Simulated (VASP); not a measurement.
A run of VASP 6.6.1 is set up as follows.

The input INCAR:

```
  PREC = Accurate
  ENCUT = 520
  EDIFF = 1E-7
  ISMEAR = -1
  SIGMA = 0.05
  LREAL = F
  LASPH = T
  NELM = 80
  ALGO = Normal
  ISIF = 2
  LWAVE = F
  LCHARG = F
  GGA = PS
  IVDW = 12
  NBANDS = 18
```

KPOINTS

```
Automatic mesh
0
Gamma
  8 8 6
```

File POSCAR:

```
P
1.0
    1.6141062751     -5.3534750391      0.0000000000
    1.6141062751      5.3534750391      0.0000000000
    0.0000000000      0.0000000000      4.4508823070
P
4
Direct
    0.9041431300      0.0958568700      0.5888151700
    0.0958568700      0.9041431300      0.4111848300
    0.5958568700      0.4041431300      0.0888151700
    0.4041431300      0.5958568700      0.9111848300
```

Potentials or basis: VASP PAW PBE potentials, release 64 (P).

Launch:

```sh
$ cat potpaw_PBE.64/P/POTCAR > POTCAR
$ mpirun -np 1 vasp_std > vasp.out
```

Question: What does it give for the dispersion energy per atom?

Answer: -0.292 eV.

Question: What does it give for the largest force?

Answer: 0.845 eV/Å.

Question: Predict the pressure.

Answer: 2.0 GPa.

Question: Predict the band gap on the k mesh.

Answer: 0.05 eV.

Forces on the atoms (eV/Å):
```
P    0.000  0.564 -0.630
P    0.000 -0.564  0.630
P    0.000 -0.564 -0.630
P    0.000  0.564  0.630
```

Caveat: the PAW data sets were made with another functional, which shifts forces and pressure a little. A k mesh can miss the band edges.

The PBEsol+D3(BJ) single point behind this (4 atoms in its input) took 94 s of wall time on one MPI rank of Intel Xeon Platinum 8375C (Ice Lake). The host was shared with other jobs.
